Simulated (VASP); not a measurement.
Set up this calculation in VASP 6.6.1, as the native input.

```
Task                   : single point
Functional             : PBE
Potentials or basis    : VASP PAW PBE potentials, release 64 (Li_sv, O)
Cutoff                 : 750 eV
k mesh                 : 6 × 6 × 6
Occupations            : gaussian, width 0.1 eV
Spin                   : no spin polarisation
Dipole correction      : no
Further INCAR settings : ALGO = Normal; EDIFF = 1e-06; NBANDS = 13
```

The structure of Li2O lies in POSCAR:

```
Li2O
1.0
    1.6303492000      0.9412825500      2.6600562800
   -1.6303492000      0.9412825500      2.6600562800
    0.0000000000     -1.8825650900      2.6600562800
Li O
2 1
Direct
    0.2888239900      0.2888239900      0.2888239900
    0.7111760100      0.7111760100      0.7111760100
    0.0000000000      0.0000000000      0.0000000000
```

These files were run (other wordings do the same):

INCAR

```
SYSTEM = Li2O
  PREC = Accurate
  ENCUT = 750
  EDIFF = 1E-6
  ISMEAR = 0
  SIGMA = 0.1
  LREAL = .FALSE.
  LASPH = .TRUE.
  NELM = 120
  ALGO = Normal
  ISIF = 2
  LWAVE = .FALSE.
  LCHARG = .TRUE.
  GGA = PE
  LELF = .TRUE.
  LVHAR = .TRUE.
  NBANDS = 13
  GGA_COMPAT = .FALSE.
```

KPOINTS

```
Automatic mesh
0
G
  6 6 6
  0 0 0
```

Potentials or basis: VASP PAW PBE potentials, release 64 (Li_sv, O).

Run with:

```bash
$ cat potpaw_PBE.64/Li_sv/POTCAR potpaw_PBE.64/O/POTCAR > POTCAR
$ mpirun -np 1 vasp_std > vasp.out
```

It gave:

```json
{
  "Pressure": "5.1 GPa",
  "Largest force": "1.359 eV/Å",
  "Band gap on the k mesh": "4.59 eV, indirect (least direct gap 4.70 eV)"
}
```

Caveat: forces of over 1 eV/Å act on the atoms, so gaps and moduli don't describe the material at rest.

Wall time 46 s on 1 thread of Intel Xeon 8259CL, on a shared host, peak memory 0.16 GiB.
